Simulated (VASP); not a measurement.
# BaF2 (Fm-3m) in VASP: single point with LDA

Aim: the single point of BaF2 with LDA.

Program: VASP 6.6.1. These are calculated values, not measurements. Logs are shortened: lines on timing, memory, paths and dates and some standing lists are left out, and cuts for length are marked.

## 1. The cell of the first run

Symmetry: Fm-3m, No. 225, cubic system. Conventional cell: a = 6.200 Å, b = 6.200 Å, c = 6.200 Å, α = 90.00°, β = 90.00°, γ = 90.00°. Ba (site symmetry m-3m) has 8 F at 2.68 Å within 3.5 Å. Within 3.5 Å of F (site symmetry -43m) lie 4 Ba at 2.68 Å and 6 F at 3.10 Å.

## 2. Single point, LDA

Contents of INCAR:

```
SYSTEM = BaF2
ALGO     = Normal         ! electronic algorithm
EDIFF    = 1E-6           ! SCF threshold, eV
ENCUT    = 1350           ! plane-wave cutoff, eV
GGA      = CA             ! functional
GGA_COMPAT= .False.      
ISIF     = 2              ! what is computed and relaxed
ISMEAR   = 0              ! smearing method
LASPH    = .True.         ! aspherical terms in the spheres
LCHARG   = .False.        ! write CHGCAR
LREAL    = .False.        ! projectors in reciprocal space
LWAVE    = .False.        ! write WAVECAR
NBANDS   = 19             ! bands
NELM     = 120            ! most SCF steps
PREC     = Accurate       ! precision mode
SIGMA    = 0.01           ! smearing width, eV
```

Contents of KPOINTS:

```
k-points
0
Gamma
  4 4 4
  0 0 0
```

Contents of POSCAR:

```
BaF2
1.0
    0.0000000000      3.1000500000      3.1000500000
    3.1000500000      0.0000000000      3.1000500000
    3.1000500000      3.1000500000      0.0000000000
Ba F
1 2
Direct
    0.0000000000      0.0000000000      0.0000000000
    0.2500000000      0.2500000000      0.2500000000
    0.7500000000      0.7500000000      0.7500000000
```

Potentials or basis: VASP PAW LDA potentials, release 64 (Ba_sv, F_h).

Launch:

```
$ cat potpaw_LDA.64/Ba_sv/POTCAR potpaw_LDA.64/F_h/POTCAR > POTCAR
$ mpirun -np 1 vasp_std > vasp.out
```

OUTCAR:

```text
SYSTEM = BaF2
   EDIFF = 1E-6
   ENCUT = 1350
   GGA = CA
   ISIF = 2
   ISMEAR = 0
   LASPH = .True.
   LREAL = .False.
   NELM = 120
   PREC = Accurate

 ion  position               nearest neighbor table
   1  0.000  0.000  0.000-   3 2.68   3 2.68   2 2.68   3 2.68   2 2.68   2 2.68   3 2.68   2 2.68

   2  0.250  0.250  0.250-   1 2.68   1 2.68   1 2.68   1 2.68
   3  0.750  0.750  0.750-   1 2.68   1 2.68   1 2.68   1 2.68

  LATTYP: Found a face centered cubic cell.
 ALAT       =     6.2001000000

  Lattice vectors:

 A1 = (   0.0000000000,   3.1000500000,   3.1000500000)
 A2 = (   3.1000500000,   0.0000000000,   3.1000500000)
 A3 = (   3.1000500000,   3.1000500000,   0.0000000000)

Analysis of symmetry for initial positions (statically):
=====================================================================
 Subroutine PRICEL returns:
 Original cell was already a primitive cell.

 Routine SETGRP: Setting up the symmetry group for a
 face centered cubic supercell.

 Subroutine GETGRP returns: Found 48 space group operations
 (whereof 48 operations were pure point group operations)
 out of a pool of 48 trial point group operations.

The static configuration has the point symmetry O_h .

Analysis of symmetry for dynamics (positions and initial velocities):
=====================================================================
 Subroutine PRICEL returns:
 Original cell was already a primitive cell.

 Routine SETGRP: Setting up the symmetry group for a
 face centered cubic supercell.

 Subroutine GETGRP returns: Found 48 space group operations
 (whereof 48 operations were pure point group operations)
 out of a pool of 48 trial point group operations.

The dynamic configuration has the point symmetry O_h .

 Subroutine INISYM returns: Found 48 space group operations
 (whereof 48 operations are pure point group operations),
 and found     1 'primitive' translations

----------------------------------------------------------------------------------------

                                     Primitive cell

  volume of cell :      59.5849

  direct lattice vectors                    reciprocal lattice vectors
     0.000000000  3.100050000  3.100050000    -0.161287721  0.161287721  0.161287721
     3.100050000  0.000000000  3.100050000     0.161287721 -0.161287721  0.161287721
     3.100050000  3.100050000  0.000000000     0.161287721  0.161287721 -0.161287721

  length of vectors
     4.384132754  4.384132754  4.384132754     0.279358528  0.279358528  0.279358528

  position of ions in fractional coordinates (direct lattice)
     0.000000000  0.000000000  0.000000000
     0.250000000  0.250000000  0.250000000
     0.750000000  0.750000000  0.750000000

  ion indices of the primitive-cell ions
   primitive index   ion index
                 1           1
                 2           2
                 3           3

----------------------------------------------------------------------------------------

 KPOINTS: k-points

Automatic generation of k-mesh.
 Grid dimensions read from file:
 generate k-points for:    4    4    4

 Generating k-lattice:

  Cartesian coordinates                     Fractional coordinates (reciprocal lattice)
    -0.040321930  0.040321930  0.040321930     0.250000000  0.000000000  0.000000000
     0.040321930 -0.040321930  0.040321930     0.000000000  0.250000000  0.000000000
     0.040321930  0.040321930 -0.040321930     0.000000000  0.000000000  0.250000000

  Length of vectors
     0.069839632  0.069839632  0.069839632

  Shift w.r.t. Gamma in fractional coordinates (k-lattice)
     0.000000000  0.000000000  0.000000000

 Subroutine IBZKPT returns following result:
 ===========================================

 Found      8 irreducible k-points:

 Following reciprocal coordinates:
            Coordinates               Weight
  0.000000  0.000000  0.000000      1.000000
  0.250000  0.000000  0.000000      8.000000
  0.500000  0.000000  0.000000      4.000000
  0.250000  0.250000  0.000000      6.000000
  0.500000  0.250000  0.000000     24.000000
 -0.250000  0.250000  0.000000     12.000000
  0.500000  0.500000  0.000000      3.000000
 -0.250000  0.500000  0.250000      6.000000
   k-points           NKPTS =      8   k-points in BZ     NKDIM =      8   number of bands    NBANDS=     19
   number of dos      NEDOS =    301   number of ions     NIONS =      3
   total plane-waves  NPLWV = 157464
   dimension x,y,z NGX =    54 NGY =   54 NGZ =   54
   dimension x,y,z NGXF=   108 NGYF=  108 NGZF=  108
   ions per type =               1   2
   NGX,Y,Z   is equivalent  to a cutoff of  20.48, 20.48, 20.48 a.u.
   NGXF,Y,Z  is equivalent  to a cutoff of  40.95, 40.95, 40.95 a.u.
 SYSTEM =  BaF2
   PREC   = accura    normal or accurate (medium, high low for compatibility)
   ISTART =      0    job   : 0-new  1-cont  2-samecut
   ICHARG =      2    charge: 1-file 2-atom 10-const
   ISPIN  =      1    spin polarized calculation?
   LNONCOLLINEAR =      F non collinear calculations
   LSORBIT =      F    spin-orbit coupling
   LASPH  =      T    aspherical Exc in radial PAW
   ENCUT  = 1350.0 eV  99.22 Ry    9.96 a.u.  13.13 13.13 13.13*2*pi/ulx,y,z
   NELM   =    120;   NELMIN=  2; NELMDL= -5     # of ELM steps
   EDIFF  = 0.1E-05   stopping-criterion for ELM
   LREAL  =      F    real-space projection
   EDIFFG = 0.1E-04   stopping-criterion for IOM
   NSW    =      0    number of steps for IOM
   IBRION =     -1    ionic relax: 0-MD 1-quasi-New 2-CG
   NFREE  =      0    steps in history (QN), initial steepest desc. (CG)
   ISIF   =      2    stress and relaxation
   ISYM   =      2    0-nonsym 1-usesym 2-fastsym
   POTIM  = 0.5000    time-step for ionic-motion
   TEBEG  =    0.0;   TEEND  =   0.0 temperature during run
   PSTRESS=    0.0 pullay stress
   NELECT =      24.0000    total number of electrons
   NUPDOWN=      -1.0000    fix difference up-down
   EMIN   =  10.00;   EMAX   =-10.00  energy-range for DOS
   EFERMI =   0.00;   METHOD = LEGACY
   ISMEAR =     0;   SIGMA  =   0.01  broadening in eV -4-tet -1-fermi 0-gaus
   EFERMI_NEDOS =   21; number of points for ismear=-14 and -15
   IALGO  =     38    algorithm
   IMIX   =      4    mixing-type and parameters
     AMIX     =   0.40;   BMIX     =  1.00
     AMIX_MAG =   1.60;   BMIX_MAG =  1.00
  volume/ion in A,a.u.               =      19.86       134.03
  Fermi-wavevector in a.u.,A,eV,Ry     =   1.209019  2.284715 19.888011  1.461728
  Thomas-Fermi vector in A             =   2.344609
   LORBIT       =      0    0 simple, 1 ext, 2 COOP (PROOUT), +10 PAW based schemes
   GGA     = CA    functional components
   LHFCALC =     F    Hartree Fock is set to
   AEXX    =    0.0000 exact exchange contribution
   IVDW    =     0    specifies the selected vdW correction
   LEPSILON=     F    determine dielectric tensor
   LRPA    =     F    only Hartree local field effects (RPA)
 non-spin polarized calculation
 Gauss-broadening in eV      SIGMA  =   0.01
  energy-cutoff  :     1350.00
  volume of cell :       59.58
 maximum number of plane-waves:      6754
 NGX is ok and might be reduce to    54
   NGX = 27   NGY = 27   NGZ = 27

 number of electron      23.9999998 magnetization

 Free energy of the ion-electron system (eV)
  ---------------------------------------------------
  ext. energy  EPLUGINS =         0.00000000
  ---------------------------------------------------
  free energy    TOTEN  =       -18.61151366 eV

  energy without entropy =      -18.61151366  energy(sigma->0) =      -18.61151366

 E-fermi :  -2.0955     XC(G=0):  -9.3322

 val. band max:       -2.1698837689   @ k =  -0.2500   0.2500   0.0000
 cond. band min:       4.2226534603   @ k =   0.0000   0.0000   0.0000
 fundamental gap:      6.3925372292
 Fermi energy:        -2.0954926895

 k-point     1 :       0.0000    0.0000    0.0000
  band No.  band energies     occupation
      1     -25.0839      2.00000
      2     -20.6670      2.00000
      3     -20.6369      2.00000
      4      -9.9516      2.00000
      5      -9.9516      2.00000
      6      -9.9516      2.00000
      7      -3.7216      2.00000
      8      -3.7216      2.00000
      9      -3.7216      2.00000
     10      -2.2571      2.00000
     11      -2.2571      2.00000
     12      -2.2571      2.00000
     13       4.2227      0.00000
     14       6.9063      0.00000
     15       6.9063      0.00000
     16       9.1504      0.00000
     17       9.1504      0.00000
     18       9.1504      0.00000
     19      12.8980      0.00000

 k-point     2 :       0.2500    0.0000    0.0000
  band No.  band energies     occupation
      1     -24.9810      2.00000
      2     -20.7802      2.00000
      3     -20.7116      2.00000
      4     -10.0474      2.00000
      5     -10.0392      2.00000
      6     -10.0392      2.00000
      7      -3.4949      2.00000
      8      -3.4949      2.00000
      9      -3.1356      2.00000
     10      -2.6109      2.00000
     11      -2.3223      2.00000
     12      -2.3223      2.00000
     13       5.4063      0.00000
     14       6.8776      0.00000
     15       6.8776      0.00000
     16       8.5119      0.00000
     17       9.2232      0.00000
     18       9.2232      0.00000
     19      11.2348      0.00000

 k-point     3 :       0.5000    0.0000    0.0000
  band No.  band energies     occupation
      1     -24.8704      2.00000
      2     -20.9317      2.00000
      3     -20.7568      2.00000
      4     -10.1229      2.00000
      5     -10.1219      2.00000
      6     -10.1219      2.00000
      7      -3.3057      2.00000
      8      -3.3057      2.00000
      9      -2.8718      2.00000
     10      -2.5321      2.00000
     11      -2.3422      2.00000
     12      -2.3422      2.00000
     13       6.7733      0.00000
     14       6.8866      0.00000
     15       6.8866      0.00000
     16       7.2084      0.00000
     17       9.3712      0.00000
     18       9.3712      0.00000
     19      11.5252      0.00000

 k-point     4 :       0.2500    0.2500    0.0000
  band No.  band energies     occupation
      1     -24.9460      2.00000
      2     -20.8188      2.00000
      3     -20.7348      2.00000
      4     -10.1713      2.00000
      5     -10.1713      2.00000
      6      -9.8687      2.00000
      7      -3.2869      2.00000
      8      -3.2869      2.00000
      9      -3.0906      2.00000
     10      -3.0751      2.00000
     11      -2.2119      2.00000
     12      -2.2119      2.00000
     13       5.4072      0.00000
     14       6.7964      0.00000
     15       7.5532      0.00000
     16       7.9598      0.00000
     17       9.3965      0.00000
     18       9.3965      0.00000
     19      12.9449      0.00000

 k-point     5 :       0.5000    0.2500    0.0000
  band No.  band energies     occupation
      1     -24.8338      2.00000
      2     -20.9297      2.00000
      3     -20.8215      2.00000
      4     -10.2548      2.00000
      5     -10.2510      2.00000
      6      -9.9476      2.00000
      7      -3.3604      2.00000
      8      -2.9858      2.00000
      9      -2.9348      2.00000
     10      -2.4951      2.00000
     11      -2.3579      2.00000
     12      -2.3040      2.00000
     13       5.3592      0.00000
     14       7.2281      0.00000
     15       7.5112      0.00000
     16       8.0372      0.00000
     17       9.5274      0.00000
     18      10.2639      0.00000
     19      11.4955      0.00000

 k-point     6 :      -0.2500    0.2500    0.0000
  band No.  band energies     occupation
      1     -24.8717      2.00000
      2     -20.8632      2.00000
      3     -20.8232      2.00000
      4     -10.1413      2.00000
      5     -10.1248      2.00000
      6     -10.1119      2.00000
      7      -3.1547      2.00000
      8      -3.1293      2.00000
      9      -3.0440      2.00000
     10      -2.6831      2.00000
     11      -2.5072      2.00000
     12      -2.1699      2.00000
     13       5.7403      0.00000
     14       6.8817      0.00000
     15       7.2300      0.00000
     16       7.9859      0.00000
     17       9.2395      0.00000
     18      10.0476      0.00000
     19      11.7584      0.00000

 k-point     7 :       0.5000    0.5000    0.0000
  band No.  band energies     occupation
      1     -24.7955      2.00000
      2     -21.0126      2.00000
      3     -20.8010      2.00000
      4     -10.3720      2.00000
      5     -10.3720      2.00000
      6      -9.7735      2.00000
      7      -3.7689      2.00000
      8      -2.5455      2.00000
      9      -2.5455      2.00000
     10      -2.5012      2.00000
     11      -2.5012      2.00000
     12      -2.3091      2.00000
     13       4.8303      0.00000
     14       6.7133      0.00000
     15       8.4800      0.00000
     16       9.7718      0.00000
     17       9.7718      0.00000
     18      10.4305      0.00000
     19      12.4628      0.00000

 k-point     8 :      -0.2500    0.5000    0.2500
  band No.  band energies     occupation
      1     -24.7953      2.00000
      2     -20.9089      2.00000
      3     -20.9089      2.00000
      4     -10.3912      2.00000
      5     -10.0717      2.00000
      6     -10.0717      2.00000
      7      -3.4443      2.00000
      8      -2.8081      2.00000
      9      -2.5325      2.00000
     10      -2.5325      2.00000
     11      -2.4938      2.00000
     12      -2.3637      2.00000
     13       5.1330      0.00000
     14       7.5289      0.00000
     15       7.5892      0.00000
     16       7.5892      0.00000
     17       9.7940      0.00000
     18      12.2537      0.00000
     19      12.5086      0.00000

------------------------ aborting loop because EDIFF is reached ----------------------------------------

  FORCE on cell =-STRESS in cart. coord.  units (eV):
  Direction    XX          YY          ZZ          XY          YZ          ZX
  --------------------------------------------------------------------------------------
  -------------------------------------------------------------------------------------
  Total       -1.3101721     -1.3101721     -1.3101721      0.0000000      0.0000000     -0.0000000
  in kB      -35.2292052    -35.2292052    -35.2292052      0.0000000      0.0000000     -0.0000000
  external PRESSURE =     -35.2292052 kB  Pullay stress =       0.0000000 kB

 VOLUME and BASIS-vectors are now :
 -----------------------------------------------------------------------------
  energy-cutoff  :     1350.00
  volume of cell :       59.58
      direct lattice vectors                 reciprocal lattice vectors
     0.000000000  3.100050000  3.100050000    -0.161287721  0.161287721  0.161287721
     3.100050000  0.000000000  3.100050000     0.161287721 -0.161287721  0.161287721
     3.100050000  3.100050000  0.000000000     0.161287721  0.161287721 -0.161287721

 POSITION                                       TOTAL-FORCE (eV/Angst)
 -----------------------------------------------------------------------------------
      0.00000      0.00000      0.00000        -0.000000      0.000000      0.000000
      1.55002      1.55002      1.55002         0.000000      0.000000      0.000000
      4.65008      4.65008      4.65008        -0.000000     -0.000000     -0.000000
 -----------------------------------------------------------------------------------
    total drift:                                0.000000      0.000000      0.000000

  FREE ENERGIE OF THE ION-ELECTRON SYSTEM (eV)
  ---------------------------------------------------
  free  energy   TOTEN  =       -18.6115136555 eV

  energy  without entropy=      -18.6115136555  energy(sigma->0) =      -18.61151366
```

Run time: 47 s. Hardware: 1 thread of Intel Xeon Platinum 8375C at 2.90GHz (Ice Lake), shared host; peak memory 0.31 GiB.

What came out:

```
Free energy            : -18.6115 eV
Pressure               : -3.5 GPa
Band gap on the k mesh : 6.39 eV (least direct gap 6.48 eV)
```

Levels at points of the mesh, in eV from the valence-band top:
```
           k point  band 9  band 10  band 11  band 12  band 13  band 14  band 15  band 16
(0.00, 0.00, 0.00)   -1.55    -0.09    -0.09    -0.09     6.39     9.08     9.08    11.32
(0.50, 0.00, 0.00)   -0.70    -0.36    -0.17    -0.17     8.94     9.06     9.06     9.38
(0.50, 0.50, 0.00)   -0.38    -0.33    -0.33    -0.14     7.00     8.88    10.65    11.94
```

Caveat: the k points lie up to 0.44 Å⁻¹ apart; spin-orbit coupling is left out, which moves the levels of the heavy elements. As with any semilocal functional, this LDA gap is likely too small.
